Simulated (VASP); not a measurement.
# OsBrCl in VASP: settings compared

OsBrCl is run at these levels: PBE, r2SCAN; tasks: single point.

All numbers are computed with VASP 6.6.1; they aren't measurements. Logs are shortened: lines on timing, memory, paths and dates and some standing lists are left out, and cuts for length are marked.

## 1. The cell of the first run

The cell holds a slab with vacuum, 3 atoms: a = 3.541 Å, b = 3.541 Å, c = 30.361 Å, α = 90.00°, β = 90.00°, γ = 120.00°.

## 2. Single point, PBE

INCAR reads:

```
SYSTEM = OsBrCl
PREC = Accurate
ENCUT = 520
EDIFF = 1E-6
ISMEAR = 0
SIGMA = 0.01
LREAL = .FALSE.
LASPH = .TRUE.
NELM = 100
ALGO = Normal
ISIF = 2
LWAVE = .FALSE.
LCHARG = .FALSE.
LDIPOL = .TRUE.
IDIPOL = 3
DIPOL = 0.5 0.5 0.296
GGA = PE
NBANDS = 18
```

KPOINTS reads:

```
regular mesh
0
G
  12 12 1
  0 0 0
```

POSCAR reads:

```
OsBrCl
1.0
    3.5406920211      0.0000000000      0.0000000000
   -1.7703460106      3.0663292372      0.0000000000
    0.0000000000      0.0000000000     30.3612913624
Os Cl Br
1 1 1
Direct
    0.3333333333      0.6666666667      0.2897904375
    0.6666666667      0.3333333333      0.3504258588
    0.6666666667      0.3333333333      0.2490739410
```

Potentials or basis: VASP PAW PBE potentials, release 64 (Os, Cl, Br).

The run is started by

```bash
$ cat potpaw_PBE.64/Os/POTCAR potpaw_PBE.64/Cl/POTCAR potpaw_PBE.64/Br/POTCAR > POTCAR
$ mpirun -np 1 vasp_std > vasp.out
```

OUTCAR:

```text
SYSTEM = OsBrCl
   PREC = Accurate
   ENCUT = 520
   EDIFF = 1E-6
   ISMEAR = 0
   LREAL = .FALSE.
   LASPH = .TRUE.
   NELM = 100
   ISIF = 2
   GGA = PE

 ion  position               nearest neighbor table
   1  0.333  0.667  0.290-   3 2.39   3 2.39   3 2.39   2 2.75   2 2.75   2 2.75
   2  0.667  0.333  0.350-   1 2.75   1 2.75   1 2.75
   3  0.667  0.333  0.249-   1 2.39   1 2.39   1 2.39

  LATTYP: Found a hexagonal cell.
 ALAT       =     3.5406920211
 C/A-ratio  =     8.5749596919

  Lattice vectors:

 A1 = (   3.5406920211,   0.0000000000,   0.0000000000)
 A2 = (  -1.7703460106,   3.0663292372,   0.0000000000)
 A3 = (   0.0000000000,   0.0000000000,  30.3612913624)

Analysis of symmetry for initial positions (statically):
=====================================================================
 Subroutine PRICEL returns:
 Original cell was already a primitive cell.

 Routine SETGRP: Setting up the symmetry group for a
 hexagonal supercell.

 Subroutine GETGRP returns: Found  6 space group operations
 (whereof  6 operations were pure point group operations)
 out of a pool of 24 trial point group operations.

The static configuration has the point symmetry C_3v.

Analysis of symmetry for dynamics (positions and initial velocities):
=====================================================================
 Subroutine PRICEL returns:
 Original cell was already a primitive cell.

 Routine SETGRP: Setting up the symmetry group for a
 hexagonal supercell.

 Subroutine GETGRP returns: Found  6 space group operations
 (whereof  6 operations were pure point group operations)
 out of a pool of 24 trial point group operations.

The dynamic configuration has the point symmetry C_3v.

 Subroutine INISYM returns: Found  6 space group operations
 (whereof  6 operations are pure point group operations),
 and found     1 'primitive' translations

----------------------------------------------------------------------------------------

                                     Primitive cell

  volume of cell :     329.6303

  direct lattice vectors                    reciprocal lattice vectors
     3.540692021  0.000000000  0.000000000     0.282430664  0.163061420  0.000000000
    -1.770346011  3.066329237  0.000000000     0.000000000  0.326122840  0.000000000
     0.000000000  0.000000000 30.361291362     0.000000000  0.000000000  0.032936675

  length of vectors
     3.540692021  3.540692021 30.361291362     0.326122840  0.326122840  0.032936675

  position of ions in fractional coordinates (direct lattice)
     0.333333333  0.666666667  0.289790438
     0.666666667  0.333333333  0.350425859
     0.666666667  0.333333333  0.249073941

  ion indices of the primitive-cell ions
   primitive index   ion index
                 1           1
                 2           2
                 3           3

----------------------------------------------------------------------------------------

 KPOINTS: regular mesh

Automatic generation of k-mesh.
 Grid dimensions read from file:
 generate k-points for:   12   12    1

 Generating k-lattice:

  Cartesian coordinates                     Fractional coordinates (reciprocal lattice)
     0.023535889  0.013588452  0.000000000     0.083333333  0.000000000  0.000000000
     0.000000000  0.027176903  0.000000000     0.000000000  0.083333333  0.000000000
     0.000000000  0.000000000  0.032936675     0.000000000  0.000000000  1.000000000

  Length of vectors
     0.027176903  0.027176903  0.032936675

  Shift w.r.t. Gamma in fractional coordinates (k-lattice)
     0.000000000  0.000000000  0.000000000

 Subroutine IBZKPT returns following result:
 ===========================================

 Found     19 irreducible k-points:

 Following reciprocal coordinates:
            Coordinates               Weight
  0.000000  0.000000  0.000000      1.000000
  0.083333  0.000000  0.000000      6.000000
  0.166667  0.000000  0.000000      6.000000
  0.250000  0.000000  0.000000      6.000000
  0.333333  0.000000  0.000000      6.000000
  0.416667  0.000000  0.000000      6.000000
[... 11 lines left out ...]
  0.333333  0.250000  0.000000     12.000000
  0.333333  0.333333  0.000000      2.000000
   k-points           NKPTS =     19   k-points in BZ     NKDIM =     19   number of bands    NBANDS=     18
   number of dos      NEDOS =    301   number of ions     NIONS =      3
   total plane-waves  NPLWV = 188160
   dimension x,y,z NGX =    28 NGY =   28 NGZ =  240
   dimension x,y,z NGXF=    56 NGYF=   56 NGZF=  480
   ions per type =               1   1   1
   NGX,Y,Z   is equivalent  to a cutoff of  13.15, 13.15, 13.14 a.u.
   NGXF,Y,Z  is equivalent  to a cutoff of  26.29, 26.29, 26.28 a.u.
 SYSTEM =  OsBrCl
   PREC   = accura    normal or accurate (medium, high low for compatibility)
   ISTART =      0    job   : 0-new  1-cont  2-samecut
   ICHARG =      2    charge: 1-file 2-atom 10-const
   ISPIN  =      1    spin polarized calculation?
   LNONCOLLINEAR =      F non collinear calculations
   LSORBIT =      F    spin-orbit coupling
   LASPH  =      T    aspherical Exc in radial PAW
   ENCUT  =  520.0 eV  38.22 Ry    6.18 a.u.   6.58  6.58 56.45*2*pi/ulx,y,z
   NELM   =    100;   NELMIN=  2; NELMDL= -5     # of ELM steps
   EDIFF  = 0.1E-05   stopping-criterion for ELM
   LREAL  =      F    real-space projection
   EDIFFG = 0.1E-04   stopping-criterion for IOM
   NSW    =      0    number of steps for IOM
   IBRION =     -1    ionic relax: 0-MD 1-quasi-New 2-CG
   NFREE  =      0    steps in history (QN), initial steepest desc. (CG)
   ISIF   =      2    stress and relaxation
   ISYM   =      2    0-nonsym 1-usesym 2-fastsym
   POTIM  = 0.5000    time-step for ionic-motion
   TEBEG  =    0.0;   TEEND  =   0.0 temperature during run
   PSTRESS=    0.0 pullay stress
   NELECT =      22.0000    total number of electrons
   NUPDOWN=      -1.0000    fix difference up-down
   EMIN   =  10.00;   EMAX   =-10.00  energy-range for DOS
   EFERMI =   0.00;   METHOD = LEGACY
   ISMEAR =     0;   SIGMA  =   0.01  broadening in eV -4-tet -1-fermi 0-gaus
   EFERMI_NEDOS =   21; number of points for ismear=-14 and -15
   IALGO  =     38    algorithm
   IMIX   =      4    mixing-type and parameters
     AMIX     =   0.40;   BMIX     =  1.00
     AMIX_MAG =   1.60;   BMIX_MAG =  1.00
  volume/ion in A,a.u.               =     109.88       741.49
  Fermi-wavevector in a.u.,A,eV,Ry     =   0.664059  1.254890  5.999820  0.440974
  Thomas-Fermi vector in A             =   1.737630
   LORBIT       =      0    0 simple, 1 ext, 2 COOP (PROOUT), +10 PAW based schemes
   GGA     = PE    functional components
   LHFCALC =     F    Hartree Fock is set to
   AEXX    =    0.0000 exact exchange contribution
   IVDW    =     0    specifies the selected vdW correction
   LEPSILON=     F    determine dielectric tensor
   LRPA    =     F    only Hartree local field effects (RPA)
 non-spin polarized calculation
 Gauss-broadening in eV      SIGMA  =   0.01
  energy-cutoff  :      520.00
  volume of cell :      329.63
 maximum number of plane-waves:      9017
 NGX is ok and might be reduce to    28
   NGX = 13   NGY = 13   NGZ =113

 dipolmoment           0.000000      0.000000     -0.000002 electrons x Angstroem

 number of electron      22.0000001 magnetization

 dipolmoment           0.000000      0.000000      0.169795 electrons x Angstroem

 Free energy of the ion-electron system (eV)
  ---------------------------------------------------
  ext. energy  EPLUGINS =         0.00000000
  ---------------------------------------------------
  free energy    TOTEN  =       -12.38825900 eV

  energy without entropy =      -12.38825900  energy(sigma->0) =      -12.38825900

 E-fermi :  -2.5549     XC(G=0):  -2.3377

 val. band max:       -2.6219146377   @ k =   0.3333   0.3333   0.0000
 cond. band min:      -2.2706596718   @ k =   0.5000   0.0000   0.0000
 fundamental gap:      0.3512549658
 Fermi energy:        -2.5549258311

 k-point     1 :       0.0000    0.0000    0.0000
  band No.  band energies     occupation
      1     -21.2905      2.00000
      2     -18.2516      2.00000
      3     -10.3643      2.00000
      4      -8.9285      2.00000
      5      -8.9285      2.00000
      6      -6.2888      2.00000
[... 10 lines left out ...]
     17       1.5609      0.00000
     18       2.2405      0.00000

 k-point     2 :       0.0833    0.0000    0.0000
  band No.  band energies     occupation
      1     -21.2499      2.00000
      2     -18.2252      2.00000
      3     -10.2882      2.00000
      4      -9.1086      2.00000
      5      -8.9245      2.00000
      6      -6.3186      2.00000
[... 10 lines left out ...]
     17       1.6778      0.00000
     18       2.5149      0.00000

 k-point     3 :       0.1667    0.0000    0.0000
  band No.  band energies     occupation
      1     -21.1373      2.00000
      2     -18.1511      2.00000
      3     -10.0858      2.00000
      4      -9.5361      2.00000
      5      -8.9229      2.00000
      6      -6.5425      2.00000
[... 10 lines left out ...]
     17       2.0046      0.00000
     18       3.0340      0.00000

 k-point     4 :       0.2500    0.0000    0.0000
  band No.  band energies     occupation
      1     -20.9788      2.00000
      2     -18.0447      2.00000
      3     -10.1329      2.00000
      4      -9.7065      2.00000
      5      -8.9423      2.00000
      6      -6.9647      2.00000
[... 10 lines left out ...]
     17       2.4395      0.00000
     18       3.1424      0.00000

 k-point     5 :       0.3333    0.0000    0.0000
  band No.  band energies     occupation
      1     -20.8146      2.00000
      2     -17.9316      2.00000
      3     -10.5707      2.00000
      4      -9.4324      2.00000
      5      -8.9842      2.00000
      6      -7.3963      2.00000
[... 10 lines left out ...]
     17       2.9249      0.00000
     18       3.5135      0.00000

 k-point     6 :       0.4167    0.0000    0.0000
  band No.  band energies     occupation
      1     -20.6904      2.00000
      2     -17.8439      2.00000
      3     -10.8821      2.00000
      4      -9.2368      2.00000
      5      -9.0267      2.00000
      6      -7.7041      2.00000
[... 10 lines left out ...]
     17       3.5118      0.00000
     18       4.0653      0.00000

 k-point     7 :       0.5000    0.0000    0.0000
  band No.  band energies     occupation
      1     -20.6440      2.00000
      2     -17.8106      2.00000
      3     -10.9929      2.00000
      4      -9.1732      2.00000
      5      -9.0445      2.00000
      6      -7.8144      2.00000
[... 10 lines left out ...]
     17       4.0889      0.00000
     18       4.4845      0.00000

 k-point     8 :       0.0833    0.0833    0.0000
  band No.  band energies     occupation
      1     -21.1733      2.00000
      2     -18.1749      2.00000
      3     -10.1456      2.00000
      4      -9.4049      2.00000
      5      -8.9324      2.00000
      6      -6.4278      2.00000
[... 10 lines left out ...]
     17       1.8995      0.00000
     18       2.9058      0.00000
[... 124 lines left out ...]
     17       3.3915      0.00000
     18       3.9529      0.00000

 k-point    15 :       0.3333    0.1667    0.0000
  band No.  band energies     occupation
      1     -20.6467      2.00000
      2     -17.8112      2.00000
      3     -10.6982      2.00000
      4      -9.4735      2.00000
      5      -9.1490      2.00000
      6      -7.4728      2.00000
[... 10 lines left out ...]
     17       3.7268      0.00000
     18       4.1080      0.00000

 k-point    16 :       0.4167    0.1667    0.0000
  band No.  band energies     occupation
      1     -20.6066      2.00000
      2     -17.7820      2.00000
      3     -10.7703      2.00000
      4      -9.5091      2.00000
      5      -9.1026      2.00000
      6      -7.5399      2.00000
[... 10 lines left out ...]
     17       4.1366      0.00000
     18       4.5933      0.00000

 k-point    17 :       0.2500    0.2500    0.0000
  band No.  band energies     occupation
      1     -20.6476      2.00000
      2     -17.8115      2.00000
      3     -10.5519      2.00000
      4      -9.6482      2.00000
      5      -9.1437      2.00000
      6      -7.3391      2.00000
[... 10 lines left out ...]
     17       3.5774      0.00000
     18       4.2845      0.00000

 k-point    18 :       0.3333    0.2500    0.0000
  band No.  band energies     occupation
      1     -20.5850      2.00000
      2     -17.7654      2.00000
      3     -10.5416      2.00000
      4      -9.8396      2.00000
      5      -9.0608      2.00000
      6      -7.3676      2.00000
[... 10 lines left out ...]
     17       4.5296      0.00000
     18       4.7474      0.00000

 k-point    19 :       0.3333    0.3333    0.0000
  band No.  band energies     occupation
      1     -20.5624      2.00000
      2     -17.7484      2.00000
      3     -10.3531      2.00000
      4     -10.1011      2.00000
      5      -9.0245      2.00000
      6      -7.3064      2.00000
[... 10 lines left out ...]
     17       4.6480      0.00000
     18       5.2377      0.00000

------------------------ aborting loop because EDIFF is reached ----------------------------------------

 vacuum level on the upper side and lower side of the slab       (xc-potential included)         1.385        -1.398

  FORCE on cell =-STRESS in cart. coord.  units (eV):
  Direction    XX          YY          ZZ          XY          YZ          ZX
  --------------------------------------------------------------------------------------
  -------------------------------------------------------------------------------------
  Total        0.7703979      0.7703979      0.4961044     -0.0000000     -0.0000000     -0.0000000
  in kB        3.7445403      3.7445403      2.4113289     -0.0000000     -0.0000000     -0.0000000
  external PRESSURE =       3.3001365 kB  Pullay stress =       0.0000000 kB

 VOLUME and BASIS-vectors are now :
 -----------------------------------------------------------------------------
  energy-cutoff  :      520.00
  volume of cell :      329.63
      direct lattice vectors                 reciprocal lattice vectors
     3.540692021  0.000000000  0.000000000     0.282430664  0.163061420  0.000000000
    -1.770346011  3.066329237  0.000000000     0.000000000  0.326122840  0.000000000
     0.000000000  0.000000000 30.361291362     0.000000000  0.000000000  0.032936675

 POSITION                                       TOTAL-FORCE (eV/Angst)
 -----------------------------------------------------------------------------------
     -0.00000      2.04422      8.79841         0.000000     -0.000000      0.009858
      1.77035      1.02211     10.63938        -0.000000     -0.000000      0.162552
      1.77035      1.02211      7.56221         0.000000      0.000000     -0.172410
 -----------------------------------------------------------------------------------
    total drift:                               -0.000000      0.000000     -0.000163

  FREE ENERGIE OF THE ION-ELECTRON SYSTEM (eV)
  ---------------------------------------------------
  free  energy   TOTEN  =       -12.3882590041 eV

  energy  without entropy=      -12.3882590041  energy(sigma->0) =      -12.38825900

 vacuum level on the upper side and lower side of the slab         3.239         0.411
```

Wall time 3.1 min (1 thread of Intel Xeon Platinum 8259CL at 2.50GHz (Skylake/Cascade Lake), shared host); peak memory 0.52 GiB.

Results:

```yaml
Free_energy: -12.3883 eV
Largest_force: 0.172 eV/Å
Band_gap_on_the_k_mesh: 0.35 eV (least direct gap 0.82 eV)
```

Forces on the atoms (eV/Å):
```
Os   0.000  0.000  0.010
Cl   0.000  0.000  0.163
Br   0.000  0.000 -0.172
```

Levels at points of the mesh, in eV from the valence-band top:
```
           k point  band 9  band 10  band 11  band 12  band 13  band 14
(0.00, 0.00, 0.00)   -1.19    -0.85    -0.85     0.81     0.81     1.37
(0.50, 0.00, 0.00)   -2.23    -0.59    -0.57     0.35     1.07     2.94
```

Caveat: spin-orbit coupling is left out, which moves the levels of the heavy elements.

## 3. Single point, r2SCAN

POSCAR is that of step 2.

INCAR.step1 reads:

```
SYSTEM = OsBrCl
  PREC = Accurate
  ENCUT = 520
  ISMEAR = 0
  SIGMA = 0.01
  LREAL = .FALSE.
  LASPH = .TRUE.
  NELM = 60
  LDIPOL = .TRUE.
  IDIPOL = 3
  DIPOL = 0.5 0.5 0.296
  NBANDS = 18
  GGA = PE
  ALGO = Normal
  EDIFF = 1E-4
  LWAVE = .TRUE.
  LCHARG = .FALSE.
```

INCAR.step2 reads:

```
SYSTEM = OsBrCl
  PREC = Accurate
  ENCUT = 520
  EDIFF = 1E-6
  ISMEAR = 0
  SIGMA = 0.01
  LREAL = .FALSE.
  LASPH = .TRUE.
  NELM = 60
  ALGO = Normal
  ISIF = 2
  LWAVE = .FALSE.
  LCHARG = .FALSE.
  LDIPOL = .TRUE.
  IDIPOL = 3
  DIPOL = 0.5 0.5 0.296
  METAGGA = R2SCAN
  LMIXTAU = .TRUE.
  NBANDS = 18
  ISTART = 1
```

KPOINTS is that of step 2.

Potentials or basis: VASP PAW PBE potentials, release 64 (Os, Cl, Br).

The run is started by

```bash
$ cat potpaw_PBE.64/Os/POTCAR potpaw_PBE.64/Cl/POTCAR potpaw_PBE.64/Br/POTCAR > POTCAR
$ cp INCAR.step1 INCAR
$ mpirun -np 1 vasp_std > vasp.out
$ cp INCAR.step2 INCAR
$ mpirun -np 1 vasp_std > vasp.out
```

It took 15 min on 1 thread of Intel Xeon Platinum 8259CL at 2.50GHz (Skylake/Cascade Lake), shared host; peak memory 0.56 GiB.

It converged, with:

```
Free energy            : -70.2426 eV
Largest force          : 0.103 eV/Å
Band gap on the k mesh : 0.61 eV (least direct gap 1.09 eV)
```

Forces in eV/Å, atoms in the order of the input:
```
Os   0.000  0.000  0.093
Cl   0.000  0.000  0.010
Br   0.000  0.000 -0.103
```

Levels at points of the mesh, in eV from the valence-band top:
| k point | band 9 | band 10 | band 11 | band 12 | band 13 | band 14 |
| --- | --- | --- | --- | --- | --- | --- |
| (0.00, 0.00, 0.00) | -1.23 | -0.86 | -0.86 | 1.04 | 1.04 | 1.89 |
| (0.50, 0.00, 0.00) | -2.27 | -0.65 | -0.60 | 0.61 | 1.34 | 3.38 |

Caveat: the PAW data sets were made with another functional, which shifts forces and pressure a little; spin-orbit coupling is left out, which moves the levels of the heavy elements.
